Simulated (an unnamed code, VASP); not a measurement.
**Li2MgGeS4: VASP beside the unnamed code**

INCAR

```
PREC = Accurate
ENCUT = 520
EDIFF = 1E-7
ISMEAR = 0
SIGMA = 0.01
LREAL = F
LASPH = T
NELM = 60
ALGO = Normal
ISIF = 2
LWAVE = F
LCHARG = F
GGA = PE
NBANDS = 33
```

The input KPOINTS:

```
regular mesh
0
Gamma
  6 6 6
```

The input POSCAR:

```
Li2MgGeS4
1.0
   -2.7235321967      2.7235321967      5.5556509074
    2.7235321967     -2.7235321967      5.5556509074
    2.7235321967      2.7235321967     -5.5556509074
Li Mg Ge S
2 1 1 4
Direct
    0.7500000000      0.2500000000      0.5000000000
    0.2500000000      0.7500000000      0.5000000000
    0.0000000000      0.0000000000      0.0000000000
    0.5000000000      0.5000000000      0.0000000000
    0.8513716008      0.8513716008      0.4610004513
    0.1486283992      0.6096288506      0.0000000000
    0.6096288506      0.1486283992      0.0000000000
    0.3903711494      0.3903711494      0.5389995487
```

Input for the unnamed code:

```yaml
crystal:
  lattice:
    - [-2.7235321967, 2.7235321967, 5.5556509074]
    - [2.7235321967, -2.7235321967, 5.5556509074]
    - [2.7235321967, 2.7235321967, -5.5556509074]
  atoms:
    - { symbol: Li, position: [0.75, 0.25, 0.5] }
    - { symbol: Li, position: [0.25, 0.75, 0.5] }
    - { symbol: Mg, position: [0.0, 0.0, 0.0] }
    - { symbol: Ge, position: [0.5, 0.5, 0.0] }
    - { symbol: S, position: [0.8513716008, 0.8513716008, 0.4610004513] }
    - { symbol: S, position: [0.1486283992, 0.6096288506, 0.0] }
    - { symbol: S, position: [0.6096288506, 0.1486283992, 0.0] }
    - { symbol: S, position: [0.3903711494, 0.3903711494, 0.5389995487] }
kpoints:
  mp_grid: { grid: [6, 6, 6] }
  band_path:
    path:
      - [0.0, 0.0, 0.0]
      - [0.0, 0.0, 0.5]
      - [0.25, 0.25, 0.25]
      - [0.0, 0.5, 0.0]
      - [0.5, 0.5, -0.5]
      - [0.3100807214, 0.6899192786, -0.3100807214]
      - [-0.3100807214, 0.3100807214, 0.3100807214]
      - [-0.1201614428, 0.1201614428, 0.5]
      - [0.5, 0.5, -0.1201614428]
    npoints: 1
hamiltonian:
  xc: pbe
scf:
  occupations: { method: fixed }
  n_extra_bands: 6
output:
  forces: true
  stress: true
  eigenvalues: true
```

Alike in both runs: task single point; functional PBE; k mesh 6 × 6 × 6; no spin polarisation.

```csv
,VASP,unnamed code
version,VASP 6.6.1,unnamed code
potentials or method,"VASP PAW PBE potentials, release 64 (Li_sv, Mg, Ge_d, S)","plane waves, PAW"
plane-wave cutoff (eV),520,420
occupations,"gaussian, width 0.01 eV",fixed
valence electrons in the cell,46,54
```

The unnamed code gave:

* gap on the k mesh at the Fermi level (eV): 2.65
* rms of the force components (eV/Å): 0.107

Which values does VASP return?

gap on the k mesh at the Fermi level (eV): 2.67; rms of the force components (eV/Å): 0.095.

Atom by atom the forces differ by 0.012 eV/Å (rms over components). VASP's potentials hold 46 valence electrons a cell and the unnamed code's 54, so a difference there can come from the potentials and not from the codes.

Noted on VASP's run: the cutoff is under 1.25 times that of the potentials, so the pressure is a little rough.

Time and hardware:

|  | VASP | unnamed code |
| --- | --- | --- |
| wall time | not given | 11 s |
| run on | 1 core | 2 threads |
| processor | virtual AMD Turin | Arm Neoverse V1 |
| launch command | `mpirun -np 1 vasp_std > vasp.out` | `dft run input.yaml --threads 2 --pin off --max-ram 3686MiB --backend cpu --events-out ev --progress --plain --runs-dir out` |

Each run was timed once on a shared host, so it is rough. A run may also have computed things that aren't shown. The unnamed code was a development build. These times show the scale of the cost.
